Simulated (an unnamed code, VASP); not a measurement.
## NiAgO2 in VASP and in the unnamed code

```
Ni Ag O
1.0
     2.99916    0.00000    0.00000
    -1.49958    2.59735    0.00000
     0.00000    0.00000   12.31513
Ni Ag O
2 2 4
Direct
  0.00000 0.00000 0.50000
  0.00000 0.00000 0.00000
  0.66667 0.33333 0.75000
  0.33333 0.66667 0.25000
  0.33333 0.66667 0.41806
  0.66667 0.33333 0.91806
  0.66667 0.33333 0.58194
  0.33333 0.66667 0.08194
```

Alike in both runs: task relaxation of the atoms; functional LDA; k mesh 10 × 10 × 2; occupations fermi-dirac, width 0.05 eV; collinear spin.

|  | VASP | unnamed code |
| --- | --- | --- |
| version | VASP 6.6.1 | unnamed code |
| potentials or method | VASP PAW LDA potentials, release 64 (Ni, Ag, O), cutoff 520 eV | plane waves, PAW |
| valence electrons in the cell | 66 | 98 |

|  | VASP | unnamed code | unnamed code less VASP |
| --- | --- | --- | --- |
| net moment per atom (μB) | 0.09 | 0.11 | +0.017 |
| size of the moment on the site where the two differ most (μB) | 0.25 | 0.31 | +0.056 |

LDA's correlation is that of Perdew and Zunger in VASP and of Perdew and Wang (1992) in the unnamed code. Site moments also hang on the region over which each program counts them. VASP's potentials hold 66 valence electrons a cell and the unnamed code's 98, so a difference there can come from the potentials and not from the codes.
